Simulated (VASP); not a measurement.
Write the native input for VASP 6.6.1 that does the following.

```
Task                   : relaxation of cell and atoms
Functional             : PBE
Potentials or basis    : VASP PAW PBE potentials, release 64 (Si, C)
Cutoff                 : 800 eV
k mesh                 : 6 × 6 × 6
Occupations            : gaussian, width 0.1 eV
Spin                   : no spin polarisation
Dipole correction      : no
Second try             : timeout
Further INCAR settings : ALGO = Normal; EDIFF = 1e-07; IBRION = 2; EDIFFG = -0.04; NSW = 90; ISIF = 3
```

The structure of SiC4 lies in POSCAR:

```
SiC4
1.0
   -2.9726274300      2.9726274300      1.8800546600
    2.9726274300     -2.9726274300      1.8800546600
    2.9726274300      2.9726274300     -1.8800546600
Si C
1 4
Direct
    0.0000000000      0.0000000000      0.0000000000
    0.6000000000      0.8000000000      0.4000000000
    0.4000000000      0.2000000000      0.6000000000
    0.8000000000      0.4000000000      0.2000000000
    0.2000000000      0.6000000000      0.8000000000
```

The input as run:

INCAR

```
  ALGO = Normal
  EDIFF = 1E-7
  EDIFFG = -0.04
  ENCUT = 800
  GGA = PE
  GGA_COMPAT = F
  IBRION = 2
  ISIF = 3
  ISMEAR = 0
  KPAR = 8
  LASPH = T
  LCHARG = F
  LREAL = F
  LWAVE = F
  NELM = 120
  NELMIN = 4
  NSW = 90
  PREC = Accurate
  SIGMA = 0.1
```

KPOINTS

```
k-points
0
Gamma
  6 6 6
```

Potentials or basis: VASP PAW PBE potentials, release 64 (Si, C).

Launch:

```sh
$ cat potpaw_PBE.64/Si/POTCAR potpaw_PBE.64/C/POTCAR > POTCAR
$ mpirun -np 8 vasp_std > vasp.out
```

It gave:

```yaml
Relaxed_volume: 9.72 Å³/atom
Relaxed_cell: a = 4.069 Å, b = 4.069 Å, c = 4.069 Å, α = 118.59°, β = 118.59°, γ = 92.45°
Space_group_after_relaxing_to_0.1_Å: I4/mmm (No. 139)
Energy_gained_by_relaxing: 2964.9 meV/atom
Ionic_steps: 55
Pressure_after_relaxing: 0.1 GPa
Band_gap_on_the_k_mesh: zero (bands 10 and 11 overlap by 3.56 eV)
```

Caveat: the volume moved by over 15 % at a fixed basis, so the end points are rough.

Wall time 11 min on 8 MPI ranks on Intel(R) Xeon(R) Platinum 8488C (Sapphire Rapids), on a shared host, peak memory 0.36 GiB a rank.
